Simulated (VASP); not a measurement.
# Ba3MgTi4O12 (a cell with a defect) in VASP: electric field gradients with PBE

Aim: the electric field gradients of Ba3MgTi4O12 (a cell with a defect) with PBE.

Program: VASP 6.6.1. These are calculated values, not measurements. Logs are shortened: lines on timing, memory, paths and dates and some standing lists are left out, and cuts for length are marked.

## Step 1: The cell of the first run

The cell holds a defect, 20 atoms: a = 6.939 Å, b = 6.939 Å, c = 6.939 Å, α = 109.47°, β = 109.47°, γ = 109.47°.

## Step 2: Electric field gradients, PBE

The input, INCAR:

```
SYSTEM = Ba3MgTi4O12
PREC = Accurate ; ENCUT = 620
EDIFF = 1E-8 ; ISMEAR = -1
SIGMA = 0.01 ; LREAL = Auto
LASPH = .True. ; NELM = 120
ALGO = Normal ; ISIF = 2
LWAVE = .False. ; LCHARG = .False.
GGA = PE ; LEFG = .True.
NBANDS = 96 ; GGA_COMPAT = .False.
```

The input, KPOINTS:

```
regular mesh
0
Gamma
  3 3 3
  0 0 0
```

The input, POSCAR:

```
Ba3MgTi4O12
1.0
   -4.0060000000      4.0060000000      4.0060000000
    4.0060000000     -4.0060000000      4.0060000000
    4.0060000000      4.0060000000     -4.0060000000
Mg Ba Ti O
1 3 4 12
Direct
    0.5000000000      0.5000000000      0.5000000000
    0.0000000000      0.0000000000      0.5000000000
    0.0000000000      0.5000000000      0.0000000000
    0.5000000000      0.0000000000      0.0000000000
    0.0000000000      0.0000000000      0.0000000000
    0.5000000000      0.5000000000      0.0000000000
    0.5000000000      0.0000000000      0.5000000000
    0.0000000000      0.5000000000      0.5000000000
    0.0000000000      0.2500000000      0.2500000000
    0.5000000000      0.7500000000      0.2500000000
    0.5000000000      0.2500000000      0.7500000000
    0.0000000000      0.7500000000      0.7500000000
    0.2500000000      0.0000000000      0.2500000000
    0.7500000000      0.5000000000      0.2500000000
    0.7500000000      0.0000000000      0.7500000000
    0.2500000000      0.5000000000      0.7500000000
    0.2500000000      0.2500000000      0.0000000000
    0.7500000000      0.7500000000      0.0000000000
    0.7500000000      0.2500000000      0.5000000000
    0.2500000000      0.7500000000      0.5000000000
```

Potentials or basis: VASP PAW PBE potentials, release 64 (Mg_sv, Ba_sv, Ti_sv, O).

Run with:

```console
$ cat potpaw_PBE.64/Mg_sv/POTCAR potpaw_PBE.64/Ba_sv/POTCAR potpaw_PBE.64/Ti_sv/POTCAR potpaw_PBE.64/O/POTCAR > POTCAR
$ mpirun -np 1 vasp_std > vasp.out
```

OUTCAR:

```text
SYSTEM = Ba3MgTi4O12
   PREC = Accurate
   ENCUT = 620
   EDIFF = 1E-8
   ISMEAR = -1
   LREAL = Auto
   LASPH = .True.
   NELM = 120
   ISIF = 2
   GGA = PE

 ion  position               nearest neighbor table
   1  0.500  0.500  0.500-
   2  0.000  0.000  0.500-   9 2.83  11 2.83  12 2.83  13 2.83  15 2.83  16 2.83  17 2.83  19 2.83
                            20 2.83  18 2.83  14 2.83  10 2.83   5 3.47   5 3.47   6 3.47   8 3.47
   3  0.000  0.500  0.000-   9 2.83  10 2.83  12 2.83  13 2.83  14 2.83  16 2.83  17 2.83  18 2.83
                            20 2.83  19 2.83  15 2.83  11 2.83   5 3.47   8 3.47   6 3.47   5 3.47
   4  0.500  0.000  0.000-   9 2.83  10 2.83  11 2.83  13 2.83  14 2.83  15 2.83  17 2.83  18 2.83
                            19 2.83  20 2.83  16 2.83  12 2.83   5 3.47   7 3.47   6 3.47   6 3.47
   5  0.000  0.000  0.000-   9 2.00  12 2.00  13 2.00  15 2.00  17 2.00  18 2.00   2 3.47   3 3.47
                             4 3.47   2 3.47   3 3.47   4 3.47
   6  0.500  0.500  0.000-  10 2.00  11 2.00  14 2.00  16 2.00  17 2.00  18 2.00   2 3.47   3 3.47
                             4 3.47   4 3.47   3 3.47   2 3.47
   7  0.500  0.000  0.500-  10 2.00  11 2.00  13 2.00  15 2.00  19 2.00  20 2.00   2 3.47   3 3.47
                             4 3.47   4 3.47   2 3.47   3 3.47
   8  0.000  0.500  0.500-   9 2.00  12 2.00  14 2.00  16 2.00  19 2.00  20 2.00   2 3.47   3 3.47
                             4 3.47   3 3.47   2 3.47   4 3.47
   9  0.000  0.250  0.250-   5 2.00   8 2.00   2 2.83   3 2.83   4 2.83
  10  0.500  0.750  0.250-   6 2.00   7 2.00   2 2.83   4 2.83   3 2.83
  11  0.500  0.250  0.750-   6 2.00   7 2.00   3 2.83   4 2.83   2 2.83
  12  0.000  0.750  0.750-   5 2.00   8 2.00   4 2.83   2 2.83   3 2.83
  13  0.250  0.000  0.250-   5 2.00   7 2.00   2 2.83   4 2.83   3 2.83
  14  0.750  0.500  0.250-   6 2.00   8 2.00   2 2.83   3 2.83   4 2.83
  15  0.750  0.000  0.750-   5 2.00   7 2.00   4 2.83   2 2.83   3 2.83
  16  0.250  0.500  0.750-   6 2.00   8 2.00   3 2.83   4 2.83   2 2.83
  17  0.250  0.250  0.000-   5 2.00   6 2.00   3 2.83   4 2.83   2 2.83
  18  0.750  0.750  0.000-   5 2.00   6 2.00   4 2.83   2 2.83   3 2.83
  19  0.750  0.250  0.500-   7 2.00   8 2.00   2 2.83   3 2.83   4 2.83
  20  0.250  0.750  0.500-   7 2.00   8 2.00   2 2.83   4 2.83   3 2.83

  LATTYP: Found a body centered cubic cell.
 ALAT       =     8.0120000000

  Lattice vectors:

 A1 = (  -4.0060000000,   4.0060000000,   4.0060000000)
 A2 = (   4.0060000000,  -4.0060000000,   4.0060000000)
 A3 = (   4.0060000000,   4.0060000000,  -4.0060000000)

Analysis of symmetry for initial positions (statically):
=====================================================================
 Subroutine PRICEL returns:
 Original cell was already a primitive cell.

 Routine SETGRP: Setting up the symmetry group for a
 body centered cubic supercell.

 Subroutine GETGRP returns: Found 48 space group operations
 (whereof 12 operations were pure point group operations)
 out of a pool of 48 trial point group operations.

The static configuration has the point symmetry D_3d.
 The point group associated with its full space group is O_h .

Analysis of symmetry for dynamics (positions and initial velocities):
=====================================================================
 Subroutine PRICEL returns:
 Original cell was already a primitive cell.

 Routine SETGRP: Setting up the symmetry group for a
 body centered cubic supercell.

 Subroutine GETGRP returns: Found 48 space group operations
 (whereof 12 operations were pure point group operations)
 out of a pool of 48 trial point group operations.

The dynamic configuration has the point symmetry D_3d.
 The point group associated with its full space group is O_h .

 Subroutine INISYM returns: Found 48 space group operations
 (whereof 12 operations are pure point group operations),
 and found     1 'primitive' translations

----------------------------------------------------------------------------------------

                                     Primitive cell

  volume of cell :     257.1537

  direct lattice vectors                    reciprocal lattice vectors
    -4.006000000  4.006000000  4.006000000     0.000000000  0.124812781  0.124812781
     4.006000000 -4.006000000  4.006000000     0.124812781  0.000000000  0.124812781
[... 112 lines left out ...]
   NUPDOWN=      -1.0000    fix difference up-down
   EMIN   =  10.00;   EMAX   =-10.00  energy-range for DOS
   EFERMI =   0.00;   METHOD = LEGACY
   ISMEAR =    -1;   SIGMA  =   0.01  broadening in eV -4-tet -1-fermi 0-gaus
   EFERMI_NEDOS =   21; number of points for ismear=-14 and -15
   IALGO  =     38    algorithm
   IMIX   =      4    mixing-type and parameters
     AMIX     =   0.40;   BMIX     =  1.00
     AMIX_MAG =   1.60;   BMIX_MAG =  1.00
  volume/ion in A,a.u.               =      12.86        86.77
  Fermi-wavevector in a.u.,A,eV,Ry     =   1.397603  2.641087 26.576187  1.953295
  Thomas-Fermi vector in A             =   2.520843
   LORBIT       =      0    0 simple, 1 ext, 2 COOP (PROOUT), +10 PAW based schemes
   GGA     = PE    functional components
   LHFCALC =     F    Hartree Fock is set to
   AEXX    =    0.0000 exact exchange contribution
   IVDW    =     0    specifies the selected vdW correction
   LEPSILON=     F    determine dielectric tensor
   LRPA    =     F    only Hartree local field effects (RPA)
 non-spin polarized calculation
  energy-cutoff  :      620.00
  volume of cell :      257.15
 maximum number of plane-waves:      9035
   NGX = 29   NGY = 29   NGZ = 29

 number of electron     160.0000064 magnetization

 Free energy of the ion-electron system (eV)
  ---------------------------------------------------
  ext. energy  EPLUGINS =         0.00000000
  ---------------------------------------------------
  free energy    TOTEN  =      -156.42209984 eV

  energy without entropy =     -156.42209984  energy(sigma->0) =     -156.42209984

 E-fermi :   3.9562     XC(G=0): -10.9780

 val. band max:        3.5729881617   @ k =  -0.3333   0.3333   0.3333
 cond. band min:       5.3403371124   @ k =   0.0000   0.0000   0.0000
 fundamental gap:      1.7673489508
 Fermi energy:         3.9562301577

 k-point     1 :       0.0000    0.0000    0.0000
  band No.  band energies     occupation
      1     -72.8282      2.00000
      2     -53.1257      2.00000
      3     -53.1237      2.00000
      4     -53.1237      2.00000
      5     -53.1237      2.00000
      6     -39.5864      2.00000
[... 369 lines left out ...]
     91       7.4412      0.00000
     92       7.4412      0.00000
 [bands above 92 left out]

------------------------ aborting loop because EDIFF is reached ----------------------------------------

  FORCE on cell =-STRESS in cart. coord.  units (eV):
  Direction    XX          YY          ZZ          XY          YZ          ZX
  --------------------------------------------------------------------------------------
  -------------------------------------------------------------------------------------
  Total       -3.5860436     -3.5860436     -3.5860436      0.0000000     -0.0000000     -0.0000000
  in kB      -22.3425797    -22.3425797    -22.3425797      0.0000000     -0.0000000     -0.0000000
  external PRESSURE =     -22.3425797 kB  Pullay stress =       0.0000000 kB

 VOLUME and BASIS-vectors are now :
 -----------------------------------------------------------------------------
  energy-cutoff  :      620.00
  volume of cell :      257.15
      direct lattice vectors                 reciprocal lattice vectors
    -4.006000000  4.006000000  4.006000000     0.000000000  0.124812781  0.124812781
     4.006000000 -4.006000000  4.006000000     0.124812781  0.000000000  0.124812781
     4.006000000  4.006000000 -4.006000000     0.124812781  0.124812781  0.000000000

 POSITION                                       TOTAL-FORCE (eV/Angst)
 -----------------------------------------------------------------------------------
      2.00300      2.00300      2.00300        -0.000000      0.000000     -0.000000
      2.00300      2.00300     -2.00300        -0.000000     -0.000000     -0.000000
      2.00300     -2.00300      2.00300        -0.000000      0.000000     -0.000000
     -2.00300      2.00300      2.00300        -0.000000      0.000000     -0.000000
      0.00000      0.00000      0.00000        -0.000000     -0.000000     -0.000000
      0.00000      0.00000      4.00600        -0.000000     -0.000000     -0.000000
[... 12 lines left out ...]
      0.00000      4.00600      2.00300         0.288780     -0.288780      0.000000
      4.00600      0.00000      2.00300        -0.288780      0.288780     -0.000000
 -----------------------------------------------------------------------------------
    total drift:                                0.000000     -0.000000      0.000000

  FREE ENERGIE OF THE ION-ELECTRON SYSTEM (eV)
  ---------------------------------------------------
  free  energy   TOTEN  =      -156.4220998400 eV

  energy  without entropy=     -156.4220998400  energy(sigma->0) =     -156.42209984

 Electric field gradients (V/A^2)
---------------------------------------------------------------------
 ion       V_xx      V_yy      V_zz      V_xy      V_xz      V_yz
---------------------------------------------------------------------
   1       0.000     0.000     0.000     0.020     0.020     0.020
   2       8.679     8.679   -17.358     0.000     0.000     0.000
   3       8.679   -17.358     8.679     0.000     0.000     0.000
   4     -17.358     8.679     8.679     0.000     0.000     0.000
   5       0.000     0.000    -0.000     1.034     1.034     1.034
   6      -0.001    -0.001     0.001     1.031    -1.036    -1.036
[... 12 lines left out ...]
  19      -9.812    -9.812    19.623   -10.173     0.004     0.004
  20      -9.812    -9.812    19.623   -10.173     0.004     0.004
---------------------------------------------------------------------

 Electric field gradients after diagonalization (V/A^2)
 (convention: |V_zz| > |V_xx| > |V_yy|)
----------------------------------------------------------------------
 ion       V_xx      V_yy      V_zz     asymmetry (V_yy - V_xx)/ V_zz
----------------------------------------------------------------------
   1      -0.020    -0.020     0.039       0.000
   2       8.680     8.679   -17.358       0.000
   3       8.680     8.679   -17.358       0.000
   4       8.680     8.679   -17.358       0.000
   5      -1.034    -1.034     2.068       0.000
   6      -1.037    -1.031     2.068       0.003
[... 12 lines left out ...]
  19      19.623     0.362   -19.985       0.964
  20      19.623     0.362   -19.985       0.964
----------------------------------------------------------------------

           NMR quadrupolar parameters

 Cq : quadrupolar parameter    Cq=e*Q*V_zz/h
 eta: asymmetry parameters     (V_yy - V_xx)/ V_zz
 Q  : nuclear electric quadrupole moment in mb (millibarn)
----------------------------------------------------------------------
 ion       Cq(MHz)       eta       Q (mb)
----------------------------------------------------------------------
   1       0.000       0.000       1.000
   2      -0.042       0.000       1.000
   3      -0.042       0.000       1.000
   4      -0.042       0.000       1.000
   5       0.005       0.000       1.000
   6       0.005       0.003       1.000
[... 12 lines left out ...]
  19      -0.048       0.964       1.000
  20      -0.048       0.964       1.000
----------------------------------------------------------------------
```

Wall time 23 min (1 thread of AMD EPYC, shared host); peak memory 0.44 GiB.

Results:

```
Free energy                             : -156.4221 eV
Pressure                                : -2.2 GPa
Largest force                           : 0.408 eV/Å
Band gap on the k mesh                  : 1.77 eV
Largest electric field gradient by atom : Mg +0.0; Ba -17.4; Ti +2.1; O -20.0 V/Å²
```

Forces on the atoms (eV/Å):
```
Mg   0.000  0.000  0.000
Ba   0.000  0.000  0.000
Ba   0.000  0.000  0.000
Ba   0.000  0.000  0.000
Ti   0.000  0.000  0.000
Ti   0.000  0.000  0.000
Ti   0.000  0.000  0.000
Ti   0.000  0.000  0.000
O    0.000  0.289  0.289
O    0.000  0.289 -0.289
O    0.000 -0.289  0.289
O    0.000 -0.289 -0.289
O    0.289  0.000  0.289
O    0.289  0.000 -0.289
O   -0.289  0.000 -0.289
O   -0.289  0.000  0.289
O    0.289  0.289  0.000
O   -0.289 -0.289  0.000
O    0.289 -0.289  0.000
O   -0.289  0.289  0.000
```

Electric field gradients, principal values (V/Å²):
| atom | least | middle | greatest (by size) |
| --- | --- | --- | --- |
| 1 Mg | -0.020 | -0.020 | 0.039 |
| 2 Ba | 8.679 | 8.680 | -17.358 |
| 3 Ba | 8.679 | 8.680 | -17.358 |
| 4 Ba | 8.679 | 8.680 | -17.358 |
| 5 Ti | -1.034 | -1.034 | 2.068 |
| 6 Ti | -1.031 | -1.037 | 2.068 |
| 7 Ti | -1.031 | -1.037 | 2.068 |
| 8 Ti | -1.031 | -1.037 | 2.068 |
| 9 O | 0.370 | 19.623 | -19.993 |
| 10 O | 0.362 | 19.623 | -19.985 |
| 11 O | 0.362 | 19.623 | -19.985 |
| 12 O | 0.370 | 19.623 | -19.993 |
| 13 O | 0.370 | 19.623 | -19.993 |
| 14 O | 0.362 | 19.623 | -19.985 |
| 15 O | 0.370 | 19.623 | -19.993 |
| 16 O | 0.362 | 19.623 | -19.985 |
| 17 O | 0.370 | 19.623 | -19.993 |
| 18 O | 0.370 | 19.623 | -19.993 |
| 19 O | 0.362 | 19.623 | -19.985 |
| 20 O | 0.362 | 19.623 | -19.985 |

Caveat: without QUAD_EFG the Cq values of the log hold for a quadrupole moment of 1 mb, not for the nuclei; spin-orbit coupling is left out, which moves the levels of the heavy elements.
